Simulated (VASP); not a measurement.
# HfC (Fm-3m) in VASP: notebook, part 2 of 2

VASP 6.6.1. Earlier steps stand in the parts before.

## Step 3: Single point, r2SCAN+rVV10

This run uses another cell than the first one, of 12.42 Å³/atom.

The input, POSCAR:

```
HfC
1.0
    3.2747750820      0.0000000000      0.0000000000
    1.6373875410      2.8360384127      0.0000000000
    1.6373875410      0.9453461376      2.6738426577
Hf C
1 1
Direct
    0.5000000000      0.5000000000      0.5000000000
    0.0000000000      0.0000000000      0.0000000000
```

The input, INCAR.step1:

```
SYSTEM = HfC
PREC = Accurate
ENCUT = 660
ISMEAR = 1
SIGMA = 0.1
LREAL = .False.
LASPH = .True.
NELM = 120
NBANDS = 14
GGA = PE
ALGO = Normal
EDIFF = 1E-5
LWAVE = .True.
LCHARG = .False.
GGA_COMPAT = .False.
```

The input, INCAR.step2:

```
SYSTEM = HfC
PREC = Accurate
ENCUT = 660
EDIFF = 1E-6
ISMEAR = 1
SIGMA = 0.1
LREAL = .False.
LASPH = .True.
NELM = 120
ALGO = Normal
ISIF = 2
LWAVE = .False.
LCHARG = .False.
METAGGA = R2SCAN
LMIXTAU = .True.
LUSE_VDW = .True.
IVDW_NL = 2
BPARAM = 11.95
CPARAM = 0.0093
NBANDS = 14
ISTART = 1
GGA_COMPAT = .False.
```

The input, KPOINTS:

```
Automatic mesh
0
Gamma
  11 11 11
  0 0 0
```

Potentials or basis: VASP PAW PBE potentials, release 64 (Hf_pv, C).

Started as:

```
$ cat potpaw_PBE.64/Hf_pv/POTCAR potpaw_PBE.64/C/POTCAR > POTCAR
$ cp INCAR.step1 INCAR
$ mpirun -np 1 vasp_std > vasp.out
$ cp INCAR.step2 INCAR
$ mpirun -np 1 vasp_std > vasp.out
```

OUTCAR:

```text
SYSTEM = HfC
   PREC = Accurate
   ENCUT = 660
   EDIFF = 1E-6
   ISMEAR = 1
   LREAL = .False.
   LASPH = .True.
   NELM = 120
   ISIF = 2
   METAGGA = R2SCAN
   IVDW_NL = 2
   BPARAM = 11.95
   ISTART = 1

 ion  position               nearest neighbor table
   1  0.500  0.500  0.500-   2 2.32   2 2.32   2 2.32   2 2.32   2 2.32   2 2.32
   2  0.000  0.000  0.000-   1 2.32   1 2.32   1 2.32   1 2.32   1 2.32   1 2.32

  LATTYP: Found a face centered cubic cell.
 ALAT       =     4.6312313347

  Lattice vectors:

 A1 = (   3.2747750820,   0.0000000000,   0.0000000000)
 A2 = (   1.6373875410,   2.8360384127,   0.0000000000)
 A3 = (   1.6373875410,   0.9453461376,   2.6738426577)

Analysis of symmetry for initial positions (statically):
=====================================================================
 Subroutine PRICEL returns:
 Original cell was already a primitive cell.

 Routine SETGRP: Setting up the symmetry group for a
 face centered cubic supercell.

 Subroutine GETGRP returns: Found 48 space group operations
 (whereof 48 operations were pure point group operations)
 out of a pool of 48 trial point group operations.

The static configuration has the point symmetry O_h .

Analysis of symmetry for dynamics (positions and initial velocities):
=====================================================================
 Subroutine PRICEL returns:
 Original cell was already a primitive cell.

 Routine SETGRP: Setting up the symmetry group for a
 face centered cubic supercell.

 Subroutine GETGRP returns: Found 48 space group operations
 (whereof 48 operations were pure point group operations)
 out of a pool of 48 trial point group operations.

The dynamic configuration has the point symmetry O_h .

 Subroutine INISYM returns: Found 48 space group operations
 (whereof 48 operations are pure point group operations),
 and found     1 'primitive' translations

----------------------------------------------------------------------------------------

                                     Primitive cell

  volume of cell :      24.8330

  direct lattice vectors                    reciprocal lattice vectors
     3.274775082  0.000000000  0.000000000     0.305364483 -0.176302266 -0.124664528
     1.637387541  2.836038413  0.000000000     0.000000000  0.352604533 -0.124664528
     1.637387541  0.945346138  2.673842658     0.000000000  0.000000000  0.373993585

  length of vectors
     3.274775082  3.274775082  3.274775082     0.373993585  0.373993585  0.373993585

  position of ions in fractional coordinates (direct lattice)
     0.500000000  0.500000000  0.500000000
     0.000000000  0.000000000  0.000000000

  ion indices of the primitive-cell ions
   primitive index   ion index
                 1           1
                 2           2

----------------------------------------------------------------------------------------

 KPOINTS: Automatic mesh

Automatic generation of k-mesh.
 Grid dimensions read from file:
 generate k-points for:   11   11   11

 Generating k-lattice:

  Cartesian coordinates                     Fractional coordinates (reciprocal lattice)
     0.027760408 -0.016027479 -0.011333139     0.090909091  0.000000000  0.000000000
     0.000000000  0.032054958 -0.011333139     0.000000000  0.090909091  0.000000000
     0.000000000  0.000000000  0.033999417     0.000000000  0.000000000  0.090909091

  Length of vectors
     0.033999417  0.033999417  0.033999417

  Shift w.r.t. Gamma in fractional coordinates (k-lattice)
     0.000000000  0.000000000  0.000000000

 Subroutine IBZKPT returns following result:
 ===========================================

 Found     56 irreducible k-points:

 Following reciprocal coordinates:
            Coordinates               Weight
  0.000000  0.000000  0.000000      1.000000
  0.090909  0.000000  0.000000      8.000000
  0.181818 -0.000000  0.000000      8.000000
  0.272727 -0.000000 -0.000000      8.000000
  0.363636 -0.000000 -0.000000      8.000000
  0.454545 -0.000000  0.000000      8.000000
[... 16 lines left out ...]
 -0.272727  0.181818  0.000000     24.000000
 -0.181818  0.181818 -0.000000     12.000000
 [... further k-points ...]
   k-points           NKPTS =     56   k-points in BZ     NKDIM =     56   number of bands    NBANDS=     14
   number of dos      NEDOS =    301   number of ions     NIONS =      2
   total plane-waves  NPLWV =  21952
   dimension x,y,z NGX =    28 NGY =   28 NGZ =   28
   dimension x,y,z NGXF=    56 NGYF=   56 NGZF=   56
   ions per type =               1   1
   NGX,Y,Z   is equivalent  to a cutoff of  14.21, 14.21, 14.21 a.u.
   NGXF,Y,Z  is equivalent  to a cutoff of  28.43, 28.43, 28.43 a.u.
 SYSTEM =  HfC
   PREC   = accura    normal or accurate (medium, high low for compatibility)
   ISTART =      1    job   : 0-new  1-cont  2-samecut
   ICHARG =      0    charge: 1-file 2-atom 10-const
   ISPIN  =      1    spin polarized calculation?
   LNONCOLLINEAR =      F non collinear calculations
   LSORBIT =      F    spin-orbit coupling
   LASPH  =      T    aspherical Exc in radial PAW
   ENCUT  =  660.0 eV  48.51 Ry    6.96 a.u.   6.86  6.86  6.86*2*pi/ulx,y,z
   NELM   =    120;   NELMIN=  2; NELMDL=  0     # of ELM steps
   EDIFF  = 0.1E-05   stopping-criterion for ELM
   LREAL  =      F    real-space projection
   EDIFFG = 0.1E-04   stopping-criterion for IOM
   NSW    =      0    number of steps for IOM
   IBRION =     -1    ionic relax: 0-MD 1-quasi-New 2-CG
   NFREE  =      0    steps in history (QN), initial steepest desc. (CG)
   ISIF   =      2    stress and relaxation
   ISYM   =      2    0-nonsym 1-usesym 2-fastsym
   POTIM  = 0.5000    time-step for ionic-motion
   TEBEG  =    0.0;   TEEND  =   0.0 temperature during run
   PSTRESS=    0.0 pullay stress
   NELECT =      14.0000    total number of electrons
   NUPDOWN=      -1.0000    fix difference up-down
   EMIN   =  10.00;   EMAX   =-10.00  energy-range for DOS
   EFERMI =   0.00;   METHOD = LEGACY
   ISMEAR =     1;   SIGMA  =   0.10  broadening in eV -4-tet -1-fermi 0-gaus
   EFERMI_NEDOS =   21; number of points for ismear=-14 and -15
   IALGO  =     38    algorithm
   IMIX   =      4    mixing-type and parameters
     AMIX     =   0.40;   BMIX     =  1.00
     AMIX_MAG =   1.60;   BMIX_MAG =  1.00
  volume/ion in A,a.u.               =      12.42        83.79
  Fermi-wavevector in a.u.,A,eV,Ry     =   1.352408  2.555680 24.885153  1.829007
  Thomas-Fermi vector in A             =   2.479749
   LORBIT       =      0    0 simple, 1 ext, 2 COOP (PROOUT), +10 PAW based schemes
   METAGGA = R2SCAN    functional components
   LHFCALC =     F    Hartree Fock is set to
   AEXX    =    0.0000 exact exchange contribution
   IVDW_NL    =     2    kernel type
   BPARAM     =11.9500
   IVDW    =     0    specifies the selected vdW correction
   LEPSILON=     F    determine dielectric tensor
   LRPA    =     F    only Hartree local field effects (RPA)
 non-spin polarized calculation
 Methfessel and Paxton  Order N= 1 SIGMA  =   0.10
  energy-cutoff  :      660.00
  volume of cell :       24.83
 maximum number of plane-waves:       969
   NGX = 13   NGY = 13   NGZ = 13

 number of electron      14.0000000 magnetization

 Free energy of the ion-electron system (eV)
  ---------------------------------------------------
  ext. energy  EPLUGINS =         0.00000000
  ---------------------------------------------------
  free energy    TOTEN  =       -57.14870886 eV

  energy without entropy =      -57.14821447  energy(sigma->0) =      -57.14854407

 E-fermi :   6.0889     XC(G=0): -13.1924

 val. band max:        5.7856425010   @ k =   0.4545   0.4545   0.0000
 cond. band min:       6.0961951284   @ k =   0.0909   0.0000   0.0000
 fundamental gap:      0.3105526274
 Fermi energy:         6.0888718139

 k-point     1 :       0.0000    0.0000    0.0000
  band No.  band energies     occupation
      1     -24.6872      2.00000
      2     -24.6872      2.00000
      3     -24.6872      2.00000
      4      -7.1264      2.00000
      5       6.9926     -0.00000
      6       6.9926     -0.00000
      7       6.9926     -0.00000
      8       7.6107     -0.00000
      9       7.6107     -0.00000
     10       7.6107     -0.00000
     11       9.5652      0.00000
     12       9.5652      0.00000
     13      13.5754      0.00000
     14      17.7436      0.00000
[... 377 lines left out ...]
      1     -25.0886      2.00000
      2     -24.8431      2.00000
      3     -24.7153      2.00000
      4      -5.2160      2.00000
      5       2.1563      2.00000
      6       3.5654      2.00000
      7       4.0385      2.00000
      8       8.9802      0.00000
      9      10.0878      0.00000
     10      11.1004      0.00000
     11      12.0684      0.00000
     12      16.1997      0.00000
     13      16.3722      0.00000
     14      18.8241      0.00000

 [... further k-points ...]
[... 5 lines left out ...]
  --------------------------------------------------------------------------------------
  -------------------------------------------------------------------------------------
  Total       -0.1059227     -0.1059227     -0.1059227      0.0000000     -0.0000000      0.0000000
  in kB       -6.8339223     -6.8339223     -6.8339223      0.0000000     -0.0000000      0.0000000
  external PRESSURE =      -6.8339223 kB  Pullay stress =       0.0000000 kB

 VOLUME and BASIS-vectors are now :
 -----------------------------------------------------------------------------
  energy-cutoff  :      660.00
  volume of cell :       24.83
      direct lattice vectors                 reciprocal lattice vectors
     3.274775082  0.000000000  0.000000000     0.305364483 -0.176302266 -0.124664528
     1.637387541  2.836038413  0.000000000     0.000000000  0.352604533 -0.124664528
     1.637387541  0.945346138  2.673842658     0.000000000  0.000000000  0.373993585

 POSITION                                       TOTAL-FORCE (eV/Angst)
 -----------------------------------------------------------------------------------
      3.27478      1.89069      1.33692        -0.000000     -0.000000      0.000000
      0.00000      0.00000      0.00000         0.000000      0.000000      0.000000
 -----------------------------------------------------------------------------------
    total drift:                                0.000000      0.000000      0.000000

  FREE ENERGIE OF THE ION-ELECTRON SYSTEM (eV)
  ---------------------------------------------------
  free  energy   TOTEN  =       -57.1487088619 eV

  energy  without entropy=      -57.1482144713  energy(sigma->0) =      -57.14854407
```

Run time: 3.5 min. Hardware: 1 thread of Intel Xeon 8481C, shared host; peak memory 0.28 GiB.

Results:

* Free energy: -57.1487 eV
* Pressure: -0.7 GPa
* Band gap on the k mesh: zero (bands 7 and 8 overlap by 1.49 eV)

Caveat: the PAW data sets were made with another functional, which shifts forces and pressure a little; spin-orbit coupling is left out, which moves the levels of the heavy elements.

The gap in the log of VASP goes by the Fermi energy; the results here count the filled bands.